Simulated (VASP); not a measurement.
# Te2W in VASP: single point with PBE+D3(BJ)

Aim: the single point of Te2W with PBE+D3(BJ).

All numbers are computed with VASP 6.6.1; they aren't measurements. Logs are shortened: lines on timing, memory, paths and dates and some standing lists are left out, and cuts for length are marked.

## Step 1: The cell of the first run

The cell holds a slab with vacuum, 3 atoms: a = 3.510 Å, b = 3.510 Å, c = 24.796 Å, α = 90.00°, β = 90.00°, γ = 120.00°.

## Step 2: Single point, PBE+D3(BJ)

INCAR

```
  PREC = Accurate
  ENCUT = 400
  EDIFF = 1E-6
  ISMEAR = 0
  SIGMA = 0.05
  LREAL = F
  LASPH = T
  NELM = 120
  ALGO = Normal
  ISIF = 2
  LWAVE = F
  LCHARG = F
  LDIPOL = T
  IDIPOL = 3
  DIPOL = 0.5 0.5 0.255
  GGA = PE
  IVDW = 12
  NBANDS = 20
  GGA_COMPAT = F
  NELMDL = -8
```

KPOINTS

```
Automatic mesh
0
Gamma
  9 9 1
```

POSCAR

```
Te2W
1.0
    3.5098388555      0.0000000000      0.0000000000
   -1.7549194278      3.0396096121      0.0000000000
    0.0000000000      0.0000000000     24.7964115328
W Te
1 2
Direct
    0.0000000000      0.0000000000      0.2550410520
    0.3333333333      0.6666666667      0.3286042319
    0.3333333333      0.6666666667      0.1814778721
```

Potentials or basis: VASP PAW PBE potentials, release 64 (W_sv, Te).

On the command line:

```sh
cat potpaw_PBE.64/W_sv/POTCAR potpaw_PBE.64/Te/POTCAR > POTCAR
mpirun -np 1 vasp_std > vasp.out
```

OUTCAR:

```text
PREC = Accurate
   ENCUT = 400
   EDIFF = 1E-6
   ISMEAR = 0
   LREAL = F
   LASPH = T
   NELM = 120
   ISIF = 2
   GGA = PE
   IVDW = 12
   NELMDL = -8
 IVDW          = 12

 ion  position               nearest neighbor table
   1  0.000  0.000  0.255-   2 2.73   3 2.73   2 2.73   3 2.73   2 2.73   3 2.73
   2  0.333  0.667  0.329-   1 2.73   1 2.73   1 2.73   3 3.65
   3  0.333  0.667  0.181-   1 2.73   1 2.73   1 2.73   2 3.65

  LATTYP: Found a hexagonal cell.
 ALAT       =     3.5098388555
 C/A-ratio  =     7.0648290573

  Lattice vectors:

 A1 = (   3.5098388555,   0.0000000000,   0.0000000000)
 A2 = (  -1.7549194278,   3.0396096121,   0.0000000000)
 A3 = (   0.0000000000,   0.0000000000,  24.7964115328)

Analysis of symmetry for initial positions (statically):
=====================================================================
 Subroutine PRICEL returns:
 Original cell was already a primitive cell.

 Routine SETGRP: Setting up the symmetry group for a
 hexagonal supercell.

 Subroutine GETGRP returns: Found 12 space group operations
 (whereof  6 operations were pure point group operations)
 out of a pool of 24 trial point group operations.

The static configuration has the point symmetry C_3v.
 The point group associated with its full space group is D_3h.

Analysis of symmetry for dynamics (positions and initial velocities):
=====================================================================
 Subroutine PRICEL returns:
 Original cell was already a primitive cell.

 Routine SETGRP: Setting up the symmetry group for a
 hexagonal supercell.

 Subroutine GETGRP returns: Found 12 space group operations
 (whereof  6 operations were pure point group operations)
 out of a pool of 24 trial point group operations.

The dynamic configuration has the point symmetry C_3v.
 The point group associated with its full space group is D_3h.

 Subroutine INISYM returns: Found 12 space group operations
 (whereof  6 operations are pure point group operations),
 and found     1 'primitive' translations

----------------------------------------------------------------------------------------

                                     Primitive cell

  volume of cell :     264.5415

  direct lattice vectors                    reciprocal lattice vectors
     3.509838855  0.000000000  0.000000000     0.284913365  0.164494808  0.000000000
    -1.754919428  3.039609612  0.000000000     0.000000000  0.328989616  0.000000000
     0.000000000  0.000000000 24.796411533     0.000000000  0.000000000  0.040328416

  length of vectors
     3.509838855  3.509838856 24.796411533     0.328989616  0.328989616  0.040328416
[... 78 lines left out ...]
   POTIM  = 0.5000    time-step for ionic-motion
   TEBEG  =    0.0;   TEEND  =   0.0 temperature during run
   PSTRESS=    0.0 pullay stress
   NELECT =      26.0000    total number of electrons
   NUPDOWN=      -1.0000    fix difference up-down
   EMIN   =  10.00;   EMAX   =-10.00  energy-range for DOS
   EFERMI =   0.00;   METHOD = LEGACY
   ISMEAR =     0;   SIGMA  =   0.05  broadening in eV -4-tet -1-fermi 0-gaus
   EFERMI_NEDOS =   21; number of points for ismear=-14 and -15
   IALGO  =     38    algorithm
   IMIX   =      4    mixing-type and parameters
     AMIX     =   0.40;   BMIX     =  1.00
     AMIX_MAG =   1.60;   BMIX_MAG =  1.00
  volume/ion in A,a.u.               =      88.18       595.07
  Fermi-wavevector in a.u.,A,eV,Ry     =   0.755500  1.427689  7.765944  0.570781
  Thomas-Fermi vector in A             =   1.853409
   LORBIT       =      0    0 simple, 1 ext, 2 COOP (PROOUT), +10 PAW based schemes
   GGA     = PE    functional components
   LHFCALC =     F    Hartree Fock is set to
   AEXX    =    0.0000 exact exchange contribution
   IVDW    =    12    specifies the selected vdW correction
   LEPSILON=     F    determine dielectric tensor
   LRPA    =     F    only Hartree local field effects (RPA)
 non-spin polarized calculation
 Gauss-broadening in eV      SIGMA  =   0.05
  energy-cutoff  :      400.00
  volume of cell :      264.54
 maximum number of plane-waves:      4822
 NGX is ok and might be reduce to    24
   NGX = 11   NGY = 11   NGZ = 81

 dipolmoment           0.000000      0.000000     -0.000001 electrons x Angstroem

 number of electron      25.9999997 magnetization

 dipolmoment           0.000000      0.000000      0.000002 electrons x Angstroem

 Free energy of the ion-electron system (eV)
  ---------------------------------------------------
  ext. energy  EPLUGINS =         0.00000000
  ---------------------------------------------------
  free energy    TOTEN  =       -19.42002446 eV

  energy without entropy =      -19.42002446  energy(sigma->0) =      -19.42002446

 E-fermi :  -0.6503     XC(G=0):  -3.4453

 val. band max:       -1.0827065728   @ k =   0.3333   0.3333   0.0000
 cond. band min:       0.1101884854   @ k =   0.3333   0.3333   0.0000
 fundamental gap:      1.1928950582
 Fermi energy:        -0.6503210356

 k-point     1 :       0.0000    0.0000    0.0000
  band No.  band energies     occupation
      1     -75.0005      2.00000
      2     -39.2325      2.00000
      3     -39.1646      2.00000
      4     -39.1646      2.00000
      5     -14.2219      2.00000
      6     -13.0620      2.00000
[... 265 lines left out ...]
     19       3.9148      0.00000
     20       5.9506      0.00000

------------------------ aborting loop because EDIFF is reached ----------------------------------------

 vacuum level on the upper side and lower side of the slab       (xc-potential included)        -0.008        -0.008

 Edisp (eV)   -1.16652

 E8    (eV) :    -0.5827

  FORCE on cell =-STRESS in cart. coord.  units (eV):
  Direction    XX          YY          ZZ          XY          YZ          ZX
  --------------------------------------------------------------------------------------
  -------------------------------------------------------------------------------------
  Total      -0.00623    -0.00623     0.03600     0.00000     0.00000     0.00000
  in kB      -0.03771    -0.03771     0.21803     0.00000     0.00000     0.00000
  external pressure =        0.05 kB  Pullay stress =        0.00 kB

 VOLUME and BASIS-vectors are now :
 -----------------------------------------------------------------------------
  energy-cutoff  :      400.00
  volume of cell :      264.54
      direct lattice vectors                 reciprocal lattice vectors
     3.509838855  0.000000000  0.000000000     0.284913365  0.164494808  0.000000000
    -1.754919428  3.039609612  0.000000000     0.000000000  0.328989616  0.000000000
     0.000000000  0.000000000 24.796411533     0.000000000  0.000000000  0.040328416

 POSITION                                       TOTAL-FORCE (eV/Angst)
 -----------------------------------------------------------------------------------
      0.00000      0.00000      6.32410         0.000000      0.000000      0.000000
     -0.00000      2.02641      8.14821         0.000000     -0.000000      0.016001
     -0.00000      2.02641      4.50000         0.000000     -0.000000     -0.016001
 -----------------------------------------------------------------------------------
    total drift:                                0.000000     -0.000000      0.000093

  FREE ENERGIE OF THE ION-ELECTRON SYSTEM (eV)
  ---------------------------------------------------
  free  energy   TOTEN  =       -20.5865471189 eV

  energy  without entropy=      -20.5865471189  energy(sigma->0) =      -20.58654712

 vacuum level on the upper side and lower side of the slab         3.563         3.563
```

stdout:

```text
POSCAR found type information on POSCAR W Te
 POSCAR found :  2 types and       3 ions
 scaLAPACK will be used
 LDA part: xc-table for (Slater+PW92), standard interpolation
 POSCAR, INCAR and KPOINTS ok, starting setup
 FFT: planning ... GRIDC
 FFT: planning ... GRID_SOFT
 FFT: planning ... GRID
 WAVECAR not read
 entering main loop
```

It took 70 s on 1 thread of Intel Xeon 8481C, shared host; peak memory 0.3 GiB.

What came out:

- Free energy: -20.5865 eV
- Largest force: 0.016 eV/Å
- Band gap on the k mesh: 1.19 eV
- Dispersion energy per atom: -0.389 eV

Forces in eV/Å, atoms in the order of the input:
```
W    0.000  0.000  0.000
Te   0.000  0.000  0.016
Te   0.000  0.000 -0.016
```

Caveat: spin-orbit coupling is left out, which moves the levels of the heavy elements.
